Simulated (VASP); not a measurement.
# BaZrO3 (Pm-3m) in VASP: single point with PBE

Aim: the single point of BaZrO3 with PBE.

Program: VASP 6.6.1. These are calculated values, not measurements. Logs are shortened: lines on timing, memory, paths and dates and some standing lists are left out, and cuts for length are marked.

## 1. The cell of the first run

The structure is cubic, space group Pm-3m (No. 221). The conventional cell has a = 4.227 Å, b = 4.227 Å, c = 4.227 Å, α = 90.00°, β = 90.00°, γ = 90.00°. Ba (site symmetry m-3m) has 12 O at 2.99 Å and 8 Zr at 3.66 Å within 3.9 Å. Zr (site symmetry m-3m) has 6 O at 2.11 Å within 2.8 Å. O (site symmetry 4/mmm) has 2 Zr at 2.11 Å within 2.8 Å.

## 2. Single point, PBE

Input file INCAR:

```
PREC     = Accurate       # precision mode
ENCUT    = 600            # plane-wave cutoff, eV
EDIFF    = 1E-6           # SCF threshold, eV
ISMEAR   = 0              # smearing method
SIGMA    = 0.02           # smearing width, eV
LREAL    = F              # projectors in reciprocal space
LASPH    = T              # aspherical terms in the spheres
NELM     = 120            # most SCF steps
ALGO     = Normal         # electronic algorithm
ISIF     = 2              # what is computed and relaxed
LWAVE    = F              # write WAVECAR
LCHARG   = F              # write CHGCAR
GGA      = PE             # functional
NBANDS   = 28             # bands
GGA_COMPAT= F
```

Input file KPOINTS:

```
Automatic mesh
0
Gamma
  6 6 6
```

Input file POSCAR:

```
BaZrO3
1.0
    4.2271782528      0.0000000000      0.0000000000
    0.0000000000      4.2271782528      0.0000000000
    0.0000000000      0.0000000000      4.2271782528
Ba Zr O
1 1 3
Direct
    0.0000000000      0.0000000000      0.0000000000
    0.5000000000      0.5000000000      0.5000000000
    0.0000000000      0.5000000000      0.5000000000
    0.5000000000      0.0000000000      0.5000000000
    0.5000000000      0.5000000000      0.0000000000
```

Potentials or basis: VASP PAW PBE potentials, release 64 (Ba_sv, Zr_sv, O).

Started as:

```bash
$ cat potpaw_PBE.64/Ba_sv/POTCAR potpaw_PBE.64/Zr_sv/POTCAR potpaw_PBE.64/O/POTCAR > POTCAR
$ mpirun -np 1 vasp_std > vasp.out
```

OUTCAR:

```text
PREC = Accurate
   ENCUT = 600
   EDIFF = 1E-6
   ISMEAR = 0
   LREAL = F
   LASPH = T
   NELM = 120
   ISIF = 2
   GGA = PE

 ion  position               nearest neighbor table
   1  0.000  0.000  0.000-   3 2.99   4 2.99   5 2.99   3 2.99   4 2.99   3 2.99   5 2.99   3 2.99
                             4 2.99   5 2.99   4 2.99   5 2.99   2 3.66   2 3.66   2 3.66   2 3.66
   2  0.500  0.500  0.500-   3 2.11   4 2.11   5 2.11   5 2.11   4 2.11   3 2.11   1 3.66   1 3.66
                             1 3.66   1 3.66   1 3.66   1 3.66   1 3.66   1 3.66
   3  0.000  0.500  0.500-   2 2.11   2 2.11   1 2.99   1 2.99   1 2.99   1 2.99
   4  0.500  0.000  0.500-   2 2.11   2 2.11   1 2.99   1 2.99   1 2.99   1 2.99
   5  0.500  0.500  0.000-   2 2.11   2 2.11   1 2.99   1 2.99   1 2.99   1 2.99

  LATTYP: Found a simple cubic cell.
 ALAT       =     4.2271782528

  Lattice vectors:

 A1 = (   4.2271782528,   0.0000000000,   0.0000000000)
 A2 = (   0.0000000000,   4.2271782528,   0.0000000000)
 A3 = (   0.0000000000,   0.0000000000,   4.2271782528)

Analysis of symmetry for initial positions (statically):
=====================================================================
 Subroutine PRICEL returns:
 Original cell was already a primitive cell.

 Routine SETGRP: Setting up the symmetry group for a
 simple cubic supercell.

 Subroutine GETGRP returns: Found 48 space group operations
 (whereof 48 operations were pure point group operations)
 out of a pool of 48 trial point group operations.

The static configuration has the point symmetry O_h .

Analysis of symmetry for dynamics (positions and initial velocities):
=====================================================================
 Subroutine PRICEL returns:
 Original cell was already a primitive cell.

 Routine SETGRP: Setting up the symmetry group for a
 simple cubic supercell.

 Subroutine GETGRP returns: Found 48 space group operations
 (whereof 48 operations were pure point group operations)
 out of a pool of 48 trial point group operations.

The dynamic configuration has the point symmetry O_h .

 Subroutine INISYM returns: Found 48 space group operations
 (whereof 48 operations are pure point group operations),
 and found     1 'primitive' translations

----------------------------------------------------------------------------------------

                                     Primitive cell

  volume of cell :      75.5356

  direct lattice vectors                    reciprocal lattice vectors
     4.227178253  0.000000000  0.000000000     0.236564427  0.000000000  0.000000000
     0.000000000  4.227178253  0.000000000     0.000000000  0.236564427  0.000000000
     0.000000000  0.000000000  4.227178253     0.000000000  0.000000000  0.236564427

  length of vectors
     4.227178253  4.227178253  4.227178253     0.236564427  0.236564427  0.236564427

  position of ions in fractional coordinates (direct lattice)
     0.000000000  0.000000000  0.000000000
     0.500000000  0.500000000  0.500000000
     0.000000000  0.500000000  0.500000000
     0.500000000  0.000000000  0.500000000
     0.500000000  0.500000000  0.000000000

  ion indices of the primitive-cell ions
   primitive index   ion index
                 1           1
                 2           2
                 3           3
                 4           4
                 5           5

----------------------------------------------------------------------------------------

 KPOINTS: Automatic mesh

Automatic generation of k-mesh.
 Grid dimensions read from file:
 generate k-points for:    6    6    6

 Generating k-lattice:

  Cartesian coordinates                     Fractional coordinates (reciprocal lattice)
     0.039427404  0.000000000  0.000000000     0.166666667  0.000000000  0.000000000
     0.000000000  0.039427404  0.000000000     0.000000000  0.166666667  0.000000000
     0.000000000  0.000000000  0.039427404     0.000000000  0.000000000  0.166666667

  Length of vectors
     0.039427404  0.039427404  0.039427404

  Shift w.r.t. Gamma in fractional coordinates (k-lattice)
     0.000000000  0.000000000  0.000000000

 Subroutine IBZKPT returns following result:
 ===========================================

 Found     20 irreducible k-points:

 Following reciprocal coordinates:
            Coordinates               Weight
  0.000000  0.000000  0.000000      1.000000
  0.166667  0.000000  0.000000      6.000000
  0.333333  0.000000  0.000000      6.000000
  0.500000  0.000000  0.000000      3.000000
  0.166667  0.166667  0.000000     12.000000
  0.333333  0.166667  0.000000     24.000000
[... 12 lines left out ...]
  0.500000  0.500000  0.333333      6.000000
  0.500000  0.500000  0.500000      1.000000
   k-points           NKPTS =     20   k-points in BZ     NKDIM =     20   number of bands    NBANDS=     28
   number of dos      NEDOS =    301   number of ions     NIONS =      5
   total plane-waves  NPLWV =  46656
   dimension x,y,z NGX =    36 NGY =   36 NGZ =   36
   dimension x,y,z NGXF=    72 NGYF=   72 NGZF=   72
   ions per type =               1   1   3
   NGX,Y,Z   is equivalent  to a cutoff of  14.16, 14.16, 14.16 a.u.
   NGXF,Y,Z  is equivalent  to a cutoff of  28.32, 28.32, 28.32 a.u.
 SYSTEM =  unknown system
   PREC   = accura    normal or accurate (medium, high low for compatibility)
   ISTART =      0    job   : 0-new  1-cont  2-samecut
   ICHARG =      2    charge: 1-file 2-atom 10-const
   ISPIN  =      1    spin polarized calculation?
   LNONCOLLINEAR =      F non collinear calculations
   LSORBIT =      F    spin-orbit coupling
   LASPH  =      T    aspherical Exc in radial PAW
   ENCUT  =  600.0 eV  44.10 Ry    6.64 a.u.   8.44  8.44  8.44*2*pi/ulx,y,z
   NELM   =    120;   NELMIN=  2; NELMDL= -5     # of ELM steps
   EDIFF  = 0.1E-05   stopping-criterion for ELM
   LREAL  =      F    real-space projection
   EDIFFG = 0.1E-04   stopping-criterion for IOM
   NSW    =      0    number of steps for IOM
   IBRION =     -1    ionic relax: 0-MD 1-quasi-New 2-CG
   NFREE  =      0    steps in history (QN), initial steepest desc. (CG)
   ISIF   =      2    stress and relaxation
   ISYM   =      2    0-nonsym 1-usesym 2-fastsym
   POTIM  = 0.5000    time-step for ionic-motion
   TEBEG  =    0.0;   TEEND  =   0.0 temperature during run
   PSTRESS=    0.0 pullay stress
   NELECT =      40.0000    total number of electrons
   NUPDOWN=      -1.0000    fix difference up-down
   EMIN   =  10.00;   EMAX   =-10.00  energy-range for DOS
   EFERMI =   0.00;   METHOD = LEGACY
   ISMEAR =     0;   SIGMA  =   0.02  broadening in eV -4-tet -1-fermi 0-gaus
   EFERMI_NEDOS =   21; number of points for ismear=-14 and -15
   IALGO  =     38    algorithm
   IMIX   =      4    mixing-type and parameters
     AMIX     =   0.40;   BMIX     =  1.00
     AMIX_MAG =   1.60;   BMIX_MAG =  1.00
  volume/ion in A,a.u.               =      15.11       101.95
  Fermi-wavevector in a.u.,A,eV,Ry     =   1.324477  2.502898 23.867858  1.754238
  Thomas-Fermi vector in A             =   2.454008
   LORBIT       =      0    0 simple, 1 ext, 2 COOP (PROOUT), +10 PAW based schemes
   GGA     = PE    functional components
   LHFCALC =     F    Hartree Fock is set to
   AEXX    =    0.0000 exact exchange contribution
   IVDW    =     0    specifies the selected vdW correction
   LEPSILON=     F    determine dielectric tensor
   LRPA    =     F    only Hartree local field effects (RPA)
 non-spin polarized calculation
 Gauss-broadening in eV      SIGMA  =   0.02
  energy-cutoff  :      600.00
  volume of cell :       75.54
 maximum number of plane-waves:      2560
 NGX is ok and might be reduce to    36
   NGX = 17   NGY = 17   NGZ = 17

 number of electron      40.0000022 magnetization

 Free energy of the ion-electron system (eV)
  ---------------------------------------------------
  ext. energy  EPLUGINS =         0.00000000
  ---------------------------------------------------
  free energy    TOTEN  =       -41.73100660 eV

  energy without entropy =      -41.73100660  energy(sigma->0) =      -41.73100660

 E-fermi :   3.7986     XC(G=0): -10.6425

 val. band max:        3.6075127840   @ k =   0.5000   0.5000   0.5000
 cond. band min:       6.7407626685   @ k =   0.0000   0.0000   0.0000
 fundamental gap:      3.1332498846
 Fermi energy:         3.7985880523

 k-point     1 :       0.0000    0.0000    0.0000
  band No.  band energies     occupation
      1     -43.5714      2.00000
      2     -21.7867      2.00000
      3     -21.6988      2.00000
      4     -21.6988      2.00000
      5     -21.6988      2.00000
      6     -12.7191      2.00000
[... 20 lines left out ...]
     27      10.7873      0.00000
     28      10.7873      0.00000

 k-point     2 :       0.1667    0.0000    0.0000
  band No.  band energies     occupation
      1     -43.5707      2.00000
      2     -21.8701      2.00000
      3     -21.6973      2.00000
      4     -21.6973      2.00000
      5     -21.6583      2.00000
      6     -12.7188      2.00000
[... 20 lines left out ...]
     27      10.7878      0.00000
     28      11.6185      0.00000

 k-point     3 :       0.3333    0.0000    0.0000
  band No.  band energies     occupation
      1     -43.5692      2.00000
      2     -21.9934      2.00000
      3     -21.6943      2.00000
      4     -21.6943      2.00000
      5     -21.6167      2.00000
      6     -12.8076      2.00000
[... 20 lines left out ...]
     27      11.0941      0.00000
     28      11.1898      0.00000

 k-point     4 :       0.5000    0.0000    0.0000
  band No.  band energies     occupation
      1     -43.5685      2.00000
      2     -22.0487      2.00000
      3     -21.6928      2.00000
      4     -21.6928      2.00000
      5     -21.6004      2.00000
      6     -12.8604      2.00000
[... 454 lines left out ...]
     27      11.7149      0.00000
     28      12.3852      0.00000

 k-point    19 :       0.5000    0.5000    0.3333
  band No.  band energies     occupation
      1     -43.5636      2.00000
      2     -21.9068      2.00000
      3     -21.9068      2.00000
      4     -21.8523      2.00000
      5     -21.6807      2.00000
      6     -11.8368      2.00000
[... 20 lines left out ...]
     27      11.9694      0.00000
     28      12.7006      0.00000

 k-point    20 :       0.5000    0.5000    0.5000
  band No.  band energies     occupation
      1     -43.5629      2.00000
      2     -21.9047      2.00000
      3     -21.9047      2.00000
      4     -21.9047      2.00000
      5     -21.6727      2.00000
      6     -11.5782      2.00000
[... 20 lines left out ...]
     27      12.5847      0.00000
     28      12.5847      0.00000

------------------------ aborting loop because EDIFF is reached ----------------------------------------

  FORCE on cell =-STRESS in cart. coord.  units (eV):
  Direction    XX          YY          ZZ          XY          YZ          ZX
  --------------------------------------------------------------------------------------
  -------------------------------------------------------------------------------------
  Total        0.3729126      0.3729126      0.3729126      0.0000000      0.0000000     -0.0000000
  in kB        7.9098074      7.9098074      7.9098074      0.0000000      0.0000000     -0.0000000
  external PRESSURE =       7.9098074 kB  Pullay stress =       0.0000000 kB

 VOLUME and BASIS-vectors are now :
 -----------------------------------------------------------------------------
  energy-cutoff  :      600.00
  volume of cell :       75.54
      direct lattice vectors                 reciprocal lattice vectors
     4.227178253  0.000000000  0.000000000     0.236564427  0.000000000  0.000000000
     0.000000000  4.227178253  0.000000000     0.000000000  0.236564427  0.000000000
     0.000000000  0.000000000  4.227178253     0.000000000  0.000000000  0.236564427

 POSITION                                       TOTAL-FORCE (eV/Angst)
 -----------------------------------------------------------------------------------
      0.00000      0.00000      0.00000         0.000000      0.000000      0.000000
      2.11359      2.11359      2.11359         0.000000      0.000000      0.000000
      0.00000      2.11359      2.11359         0.000000      0.000000      0.000000
      2.11359      0.00000      2.11359         0.000000      0.000000      0.000000
      2.11359      2.11359      0.00000         0.000000      0.000000      0.000000
 -----------------------------------------------------------------------------------
    total drift:                                0.000000      0.000000      0.000000

  FREE ENERGIE OF THE ION-ELECTRON SYSTEM (eV)
  ---------------------------------------------------
  free  energy   TOTEN  =       -41.7310065965 eV

  energy  without entropy=      -41.7310065965  energy(sigma->0) =      -41.73100660
```

It took 58 s on 1 thread of Intel Xeon 8481C, shared host; peak memory 0.23 GiB.

Results:

- Free energy: -41.7310 eV
- Pressure: 0.8 GPa
- Band gap on the k mesh: 3.13 eV (least direct gap 3.38 eV)

Caveat: spin-orbit coupling is left out, which moves the levels of the heavy elements.
